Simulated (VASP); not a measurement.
# Si (Ibca) in VASP: further runs

Runs on Si. Level: PBEsol. Tasks: single point.

Program: VASP 6.6.1. These are calculated values, not measurements. Logs are shortened: lines on timing, memory, paths and dates and some standing lists are left out, and cuts for length are marked.

### Step 1. The cell of the first run

Symmetry: Ibca, No. 73, orthorhombic system. Conventional cell: a = 6.088 Å, b = 6.705 Å, c = 6.705 Å, α = 90.00°, β = 90.00°, γ = 90.00°. Within 3.0 Å of Si (site symmetry 1) lie 4 Si at 2.26 to 2.41 Å.

### Step 2. Single point, PBEsol (17.10 Å³/atom)

INCAR

```
SYSTEM = Si
PREC = Accurate ; ENCUT = 520
EDIFF = 1E-6 ; ISMEAR = 0
SIGMA = 0.15 ; LREAL = .FALSE.
LASPH = .TRUE. ; NELM = 80
ALGO = Normal ; ISIF = 2
LWAVE = .FALSE. ; LCHARG = .TRUE.
GGA = PS ; LELF = .TRUE.
LVHAR = .TRUE. ; NBANDS = 26
```

KPOINTS

```
Automatic mesh
0
G
  10 10 10
  0 0 0
```

POSCAR

```
Si
1.0
   -3.3522686398      3.3522686398      3.0438599250
    3.3522686398     -3.3522686398      3.0438599250
    3.3522686398      3.3522686398     -3.0438599250
Si
8
Direct
    0.2047947401      0.2047947401      0.2047947401
    0.5000000000      0.0000000000      0.2952052599
    0.2952052599      0.5000000000      0.0000000000
    0.0000000000      0.2952052599      0.5000000000
    0.7952052599      0.7952052599      0.7952052599
    0.5000000000      0.0000000000      0.7047947401
    0.7047947401      0.5000000000      0.0000000000
    0.0000000000      0.7047947401      0.5000000000
```

Potentials or basis: VASP PAW PBE potentials, release 64 (Si).

Run with:

```console
cat potpaw_PBE.64/Si/POTCAR > POTCAR
mpirun -np 1 vasp_std > vasp.out
```

OUTCAR:

```text
SYSTEM = Si
   PREC = Accurate
   ENCUT = 520
   EDIFF = 1E-6
   ISMEAR = 0
   LREAL = .FALSE.
   LASPH = .TRUE.
   NELM = 80
   ISIF = 2
   GGA = PS

 ion  position               nearest neighbor table
   1  0.205  0.205  0.205-   3 2.26   5 2.31   4 2.34   2 2.41
   2  0.500  0.000  0.295-   4 2.26   6 2.31   3 2.34   1 2.41
   3  0.295  0.500  0.000-   1 2.26   7 2.31   2 2.34   4 2.41
   4  0.000  0.295  0.500-   2 2.26   8 2.31   1 2.34   3 2.41
   5  0.795  0.795  0.795-   7 2.26   1 2.31   8 2.34   6 2.41
   6  0.500  0.000  0.705-   8 2.26   2 2.31   7 2.34   5 2.41
   7  0.705  0.500  0.000-   5 2.26   3 2.31   6 2.34   8 2.41
   8  0.000  0.705  0.500-   6 2.26   4 2.31   5 2.34   7 2.41

  LATTYP: Found a body centered tetragonal cell.
 ALAT       =     6.7045372796
 C/A-ratio  =     0.9080000000

  Lattice vectors:

 A1 = (  -3.3522686398,   3.3522686398,   3.0438599250)
 A2 = (   3.3522686398,  -3.3522686398,   3.0438599250)
 A3 = (   3.3522686398,   3.3522686398,  -3.0438599250)

Analysis of symmetry for initial positions (statically):
=====================================================================
 Subroutine PRICEL returns:
 Original cell was already a primitive cell.

 Routine SETGRP: Setting up the symmetry group for a
 body centered tetragonal supercell.

 Subroutine GETGRP returns: Found  8 space group operations
 (whereof  2 operations were pure point group operations)
 out of a pool of 16 trial point group operations.

The static configuration has the point symmetry S_2 .
 The point group associated with its full space group is D_2h.

Analysis of symmetry for dynamics (positions and initial velocities):
=====================================================================
 Subroutine PRICEL returns:
 Original cell was already a primitive cell.

 Routine SETGRP: Setting up the symmetry group for a
 body centered tetragonal supercell.

 Subroutine GETGRP returns: Found  8 space group operations
 (whereof  2 operations were pure point group operations)
 out of a pool of 16 trial point group operations.

The dynamic configuration has the point symmetry S_2 .
 The point group associated with its full space group is D_2h.

 Subroutine INISYM returns: Found  8 space group operations
 (whereof  2 operations are pure point group operations),
 and found     1 'primitive' translations

----------------------------------------------------------------------------------------

                                     Primitive cell

  volume of cell :     136.8240

  direct lattice vectors                    reciprocal lattice vectors
    -3.352268640  3.352268640  3.043859925     0.000000000  0.149152724  0.164265115
     3.352268640 -3.352268640  3.043859925     0.149152724  0.000000000  0.164265115
     3.352268640  3.352268640 -3.043859925     0.149152724  0.149152724  0.000000000

  length of vectors
     5.633870189  5.633870189  5.633870189     0.221877360  0.221877360  0.210933805

  position of ions in fractional coordinates (direct lattice)
     0.204794740  0.204794740  0.204794740
     0.500000000  0.000000000  0.295205260
     0.295205260  0.500000000  0.000000000
     1.000000000  0.295205260  0.500000000
     0.795205260  0.795205260  0.795205260
     0.500000000  1.000000000  0.704794740
     0.704794740  0.500000000  0.000000000
     0.000000000  0.704794740  0.500000000

  ion indices of the primitive-cell ions
   primitive index   ion index
                 1           1
                 2           2
                 3           3
                 4           4
                 5           5
                 6           6
                 7           7
                 8           8

----------------------------------------------------------------------------------------

 KPOINTS: Automatic mesh

Automatic generation of k-mesh.
 Grid dimensions read from file:
 generate k-points for:   10   10   10

 Generating k-lattice:

  Cartesian coordinates                     Fractional coordinates (reciprocal lattice)
     0.000000000  0.014915272  0.016426511     0.100000000  0.000000000 -0.000000000
     0.014915272  0.000000000  0.016426511     0.000000000  0.100000000 -0.000000000
     0.014915272  0.014915272  0.000000000     0.000000000  0.000000000  0.100000000

  Length of vectors
     0.022187736  0.022187736  0.021093381

  Shift w.r.t. Gamma in fractional coordinates (k-lattice)
     0.000000000  0.000000000  0.000000000

 Subroutine IBZKPT returns following result:
 ===========================================

 Found    171 irreducible k-points:

 Following reciprocal coordinates:
            Coordinates               Weight
  0.000000  0.000000  0.000000      1.000000
  0.100000 -0.000000  0.000000      4.000000
  0.100000 -0.000000 -0.100000      4.000000
  0.200000 -0.000000  0.000000      4.000000
  0.200000 -0.000000 -0.200000      4.000000
  0.300000  0.000000  0.000000      4.000000
[... 16 lines left out ...]
 -0.300000  0.100000  0.000000      8.000000
 -0.200000 -0.000000  0.300000      8.000000
 [... further k-points ...]
   k-points           NKPTS =    171   k-points in BZ     NKDIM =    171   number of bands    NBANDS=     26
   number of dos      NEDOS =    301   number of ions     NIONS =      8
   total plane-waves  NPLWV =  74088
   dimension x,y,z NGX =    42 NGY =   42 NGZ =   42
   dimension x,y,z NGXF=    84 NGYF=   84 NGZF=   84
   ions per type =               8
   NGX,Y,Z   is equivalent  to a cutoff of  12.39, 12.39, 12.39 a.u.
   NGXF,Y,Z  is equivalent  to a cutoff of  24.79, 24.79, 24.79 a.u.
 SYSTEM =  Si
   PREC   = accura    normal or accurate (medium, high low for compatibility)
   ISTART =      0    job   : 0-new  1-cont  2-samecut
   ICHARG =      2    charge: 1-file 2-atom 10-const
   ISPIN  =      1    spin polarized calculation?
   LNONCOLLINEAR =      F non collinear calculations
   LSORBIT =      F    spin-orbit coupling
   LASPH  =      T    aspherical Exc in radial PAW
   ENCUT  =  520.0 eV  38.22 Ry    6.18 a.u.  10.48 10.48 10.48*2*pi/ulx,y,z
   NELM   =     80;   NELMIN=  2; NELMDL= -5     # of ELM steps
   EDIFF  = 0.1E-05   stopping-criterion for ELM
   LREAL  =      F    real-space projection
   EDIFFG = 0.1E-04   stopping-criterion for IOM
   NSW    =      0    number of steps for IOM
   IBRION =     -1    ionic relax: 0-MD 1-quasi-New 2-CG
   NFREE  =      0    steps in history (QN), initial steepest desc. (CG)
   ISIF   =      2    stress and relaxation
   ISYM   =      2    0-nonsym 1-usesym 2-fastsym
   POTIM  = 0.5000    time-step for ionic-motion
   TEBEG  =    0.0;   TEEND  =   0.0 temperature during run
   PSTRESS=    0.0 pullay stress
   NELECT =      32.0000    total number of electrons
   NUPDOWN=      -1.0000    fix difference up-down
   EMIN   =  10.00;   EMAX   =-10.00  energy-range for DOS
   EFERMI =   0.00;   METHOD = LEGACY
   ISMEAR =     0;   SIGMA  =   0.15  broadening in eV -4-tet -1-fermi 0-gaus
   EFERMI_NEDOS =   21; number of points for ismear=-14 and -15
   IALGO  =     38    algorithm
   IMIX   =      4    mixing-type and parameters
     AMIX     =   0.40;   BMIX     =  1.00
     AMIX_MAG =   1.60;   BMIX_MAG =  1.00
  volume/ion in A,a.u.               =      17.10       115.42
  Fermi-wavevector in a.u.,A,eV,Ry     =   1.008643  1.906059 13.842027  1.017360
  Thomas-Fermi vector in A             =   2.141522
   LORBIT       =      0    0 simple, 1 ext, 2 COOP (PROOUT), +10 PAW based schemes
   GGA     = PS    functional components
   LHFCALC =     F    Hartree Fock is set to
   AEXX    =    0.0000 exact exchange contribution
   IVDW    =     0    specifies the selected vdW correction
   LEPSILON=     F    determine dielectric tensor
   LRPA    =     F    only Hartree local field effects (RPA)
 non-spin polarized calculation
 Gauss-broadening in eV      SIGMA  =   0.15
  energy-cutoff  :      520.00
  volume of cell :      136.82
 maximum number of plane-waves:      3727
 NGX is ok and might be reduce to    42

 number of electron      31.9999999 magnetization

 Free energy of the ion-electron system (eV)
  ---------------------------------------------------
  ext. energy  EPLUGINS =         0.00000000
  ---------------------------------------------------
  free energy    TOTEN  =       -44.49819905 eV

  energy without entropy =      -44.48228253  energy(sigma->0) =      -44.49024079

 E-fermi :   7.7290     XC(G=0): -10.3391

 val. band max:        7.7276825917   @ k =   0.5000   0.0000   0.5000
 cond. band min:       7.7291391827   @ k =  -0.1000   0.1000   0.1000
 fundamental gap:      0.0014565910
 Fermi energy:         7.7290100478

 k-point     1 :       0.0000    0.0000    0.0000
  band No.  band energies     occupation
      1      -5.4160      2.00000
      2      -0.8602      2.00000
      3      -0.6932      2.00000
      4      -0.1462      2.00000
      5       0.0824      2.00000
      6       0.9818      2.00000
[... 18 lines left out ...]
     25      13.3674      0.00000
     26      13.4939      0.00000

 k-point     2 :       0.1000   -0.0000    0.0000
  band No.  band energies     occupation
      1      -5.3485      2.00000
      2      -0.9838      2.00000
      3      -0.8583      2.00000
      4      -0.5168      2.00000
      5       0.0771      2.00000
      6       1.1254      2.00000
[... 18 lines left out ...]
     25      13.2213      0.00000
     26      13.4467      0.00000

 k-point     3 :       0.1000   -0.0000   -0.1000
  band No.  band energies     occupation
      1      -5.3484      2.00000
      2      -1.1075      2.00000
      3      -0.7249      2.00000
      4      -0.4154      2.00000
      5      -0.0209      2.00000
      6       0.8839      2.00000
[... 572 lines left out ...]
 k-point    23 :      -0.3000    0.1000    0.0000
  band No.  band energies     occupation
      1      -4.9676      2.00000
      2      -1.7826      2.00000
      3      -1.7242      2.00000
      4      -1.0330      2.00000
      5       0.1312      2.00000
      6       1.0446      2.00000
[... 18 lines left out ...]
     25      12.5031      0.00000
     26      12.9845      0.00000

 k-point    24 :      -0.2000   -0.0000    0.3000
  band No.  band energies     occupation
      1      -4.9669      2.00000
      2      -1.8489      2.00000
      3      -1.7150      2.00000
      4      -0.9334      2.00000
      5       0.3458      2.00000
      6       0.5431      2.00000
[... 18 lines left out ...]
     25      12.8600      0.00000
     26      12.9890      0.00000

 [... further k-points ...]

------------------------ aborting loop because EDIFF is reached ----------------------------------------

  FORCE on cell =-STRESS in cart. coord.  units (eV):
  Direction    XX          YY          ZZ          XY          YZ          ZX
  --------------------------------------------------------------------------------------
  -------------------------------------------------------------------------------------
  Total        0.9612326      1.5974194     12.8827280      0.0000000      0.0000000      0.0000000
  in kB       11.2558110     18.7054113    150.8537586      0.0000000      0.0000000      0.0000000
  external PRESSURE =      60.2716603 kB  Pullay stress =       0.0000000 kB

 VOLUME and BASIS-vectors are now :
 -----------------------------------------------------------------------------
  energy-cutoff  :      520.00
  volume of cell :      136.82
      direct lattice vectors                 reciprocal lattice vectors
    -3.352268640  3.352268640  3.043859925     0.000000000  0.149152724  0.164265115
     3.352268640 -3.352268640  3.043859925     0.149152724  0.000000000  0.164265115
     3.352268640  3.352268640 -3.043859925     0.149152724  0.149152724  0.000000000

 POSITION                                       TOTAL-FORCE (eV/Angst)
 -----------------------------------------------------------------------------------
      0.68653      0.68653      0.62337        -0.033398      0.815394     -0.320263
     -0.68653      2.66574      0.62337         0.033398     -0.815394     -0.320263
      0.68653     -0.68653      2.42049        -0.033398     -0.815394      0.320263
      2.66574      0.68653     -0.62337         0.033398      0.815394      0.320263
      2.66574      2.66574      2.42049         0.033398     -0.815394      0.320263
      0.68653      4.03880     -0.62337        -0.033398      0.815394      0.320263
     -0.68653      0.68653      3.66723         0.033398      0.815394     -0.320263
      4.03880     -0.68653      0.62337        -0.033398     -0.815394     -0.320263
 -----------------------------------------------------------------------------------
    total drift:                                0.000000     -0.000000      0.000000

  FREE ENERGIE OF THE ION-ELECTRON SYSTEM (eV)
  ---------------------------------------------------
  free  energy   TOTEN  =       -44.4981990497 eV

  energy  without entropy=      -44.4822825334  energy(sigma->0) =      -44.49024079
```

It took 14 min on 1 thread of AMD EPYC 7R13, shared host; peak memory 0.54 GiB.

What came out:

```yaml
Free_energy: -44.4982 eV
Pressure: 6.0 GPa
Largest_force: 0.877 eV/Å
Band_gap_on_the_k_mesh: zero (bands 16 and 17 overlap by 0.49 eV)
```

Forces on the atoms (eV/Å):
```
Si  -0.033  0.815 -0.320
Si   0.033 -0.815 -0.320
Si  -0.033 -0.815  0.320
Si   0.033  0.815  0.320
Si   0.033 -0.815  0.320
Si  -0.033  0.815  0.320
Si   0.033  0.815 -0.320
Si  -0.033 -0.815 -0.320
```

Stress tensor (GPa, compression positive):
```
 1.13  0.00  0.00
 0.00  1.87  0.00
 0.00  0.00 15.09
```

Levels at points of the mesh, in eV from the Fermi level:
```csv
k point,band 12,band 13,band 14,band 15,band 16,band 17,band 18,band 19,band 20,band 21
"(0.00, 0.00, 0.00)",-4.27,-4.18,-1.87,-1.81,0.03,1.00,1.11,3.26,3.60,3.71
"(0.50, 0.00, 0.00)",-2.76,-1.97,-1.97,-1.68,-1.68,0.78,0.78,1.84,1.84,2.06
"(0.50, 0.00, 0.50)",-2.91,-1.85,-1.85,-1.16,-1.16,0.00,0.00,2.08,2.08,2.22
"(0.50, 0.50, 0.00)",-2.64,-2.24,-2.24,-1.12,-1.12,0.28,0.28,1.82,1.82,2.80
"(0.50, 0.50, 0.50)",-2.70,-2.62,-0.58,-0.10,0.18,0.73,2.19,2.58,2.75,2.85
```

Caveat: the stress differs along the axes, from 1 to 15 GPa; semilocal functionals underestimate gaps, and a narrow one can read as zero; the PAW data sets were made with another functional, which shifts forces and pressure a little.

### Step 3. Single point, PBEsol (17.10 Å³/atom)

INCAR

```
PREC     = Accurate       # precision mode
ENCUT    = 520            # plane-wave cutoff, eV
EDIFF    = 1E-6           # SCF threshold, eV
ISMEAR   = 0              # smearing method
SIGMA    = 0.15           # smearing width, eV
LREAL    = F              # projectors in reciprocal space
LASPH    = T              # aspherical terms in the spheres
NELM     = 80             # most SCF steps
ALGO     = Normal         # electronic algorithm
ISIF     = 2              # what is computed and relaxed
LWAVE    = F              # write WAVECAR
LCHARG   = F              # write CHGCAR
GGA      = PS             # functional
NBANDS   = 26             # bands
```

KPOINTS

```
Automatic mesh
0
Gamma
  10 10 10
```

POSCAR: that of step 2 with these lines changed.

```diff
@@ -2,5 +2,5 @@
 1.0
-   -3.3522686398      3.3522686398      3.0438599250
-    3.3522686398     -3.3522686398      3.0438599250
-    3.3522686398      3.3522686398     -3.0438599250
+   -3.1433944646      3.1433944646      3.4618203239
+    3.1433944646     -3.1433944646      3.4618203239
+    3.1433944646      3.1433944646     -3.4618203239
 Si
```

Potentials or basis: VASP PAW PBE potentials, release 64 (Si).

Run with:

```console
cat potpaw_PBE.64/Si/POTCAR > POTCAR
mpirun -np 1 vasp_std > vasp.out
```

Run time: 13 min. Hardware: 1 thread of AMD EPYC 7R13, shared host; peak memory 0.54 GiB.

The run converged. Its results:

| Item | Value |
| --- | --- |
| Free energy | -44.4668 eV |
| Pressure | 6.1 GPa |
| Largest force | 0.846 eV/Å |
| Band gap on the k mesh | zero (bands 16 and 17 overlap by 0.50 eV) |

Forces in eV/Å, atoms in the order of the input:
```
Si   0.453 -0.518  0.491
Si  -0.453  0.518  0.491
Si   0.453  0.518 -0.491
Si  -0.453 -0.518 -0.491
Si  -0.453  0.518 -0.491
Si   0.453 -0.518 -0.491
Si  -0.453 -0.518  0.491
Si   0.453  0.518  0.491
```

Stress tensor (GPa, compression positive):
```
10.94  0.00  0.00
 0.00 11.63  0.00
 0.00  0.00 -4.34
```

Levels at points of the mesh, in eV from the Fermi level:
```tsv
k point	band 12	band 13	band 14	band 15	band 16	band 17	band 18	band 19	band 20	band 21
(0.00, 0.00, 0.00)	-4.39	-4.10	-2.28	-1.09	-0.17	0.45	2.40	2.60	3.38	4.18
(0.50, 0.00, 0.00)	-2.88	-1.92	-1.92	-0.83	-0.83	-0.08	-0.08	2.24	2.24	2.69
(0.00, 0.50, 0.00)	-2.72	-2.02	-2.02	-1.46	-1.46	0.80	0.80	2.04	2.04	2.38
(0.50, 0.50, 0.00)	-2.65	-2.04	-2.04	-1.60	-1.60	0.46	0.46	1.66	1.66	1.84
(0.50, 0.50, 0.50)	-2.65	-2.62	-0.56	-0.16	0.22	0.89	2.14	2.26	2.58	2.94
```

Caveat: the stress differs along the axes, from -4 to 12 GPa; semilocal functionals underestimate gaps, and a narrow one can read as zero; the PAW data sets were made with another functional, which shifts forces and pressure a little.

The gap in the log of VASP goes by the Fermi energy; the results here count the filled bands.